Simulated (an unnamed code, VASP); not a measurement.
# Two plane-wave programs on BN

```
CELL_PARAMETERS angstrom
2.55458 0.00000 0.00000
-1.27729 2.21233 0.00000
0.00000 0.00000 4.22451
ATOMIC_POSITIONS crystal
B 0.66667 0.33333 0.99981
B 0.33333 0.66667 0.49981
N 0.66667 0.33333 0.51867
N 0.33333 0.66667 0.12519
```

Alike in both runs: task single point; functional PBE; k mesh 12 × 12 × 6; no spin polarisation.

|  | VASP | unnamed code |
| --- | --- | --- |
| version | VASP 6.6.1 | unnamed code |
| potentials or method | VASP PAW PBE potentials, release 64 (B, N) | scalar-relativistic, plane waves, PAW |
| plane-wave cutoff (eV) | 600 | 420 |
| occupations | gaussian, width 0.05 eV | gaussian, width 0.001 eV |
| valence electrons in the cell | 16 | 16 |

The unnamed code gave:

- gap on the k mesh at the Fermi level (eV): 2.78
- pressure (GPa): 26.5
- traceless stress, the component that is largest in VASP (GPa): 19.91
- rms of the force components (eV/Å): 3.843

Question: Estimate VASP's values.

Answer: gap on the k mesh at the Fermi level (eV): 2.77; pressure (GPa): 26.5; traceless stress, the component that is largest in VASP (GPa): 19.88; rms of the force components (eV/Å): 3.844.

Atom by atom the forces differ by 0.007 eV/Å (rms over components).

Time and hardware:

- unnamed code: 2.9 s of wall time on 2 threads of an Intel Xeon Platinum 8259CL (Skylake/Cascade Lake), started by `dft run input.yaml --threads 2 --pin off --max-ram 5120MiB --backend cpu --events-out ev --progress --plain --runs-dir out`.

Each run was timed once on a host shared with other jobs, which can slow it. A time includes anything else that the run computed. The unnamed code was a development build.
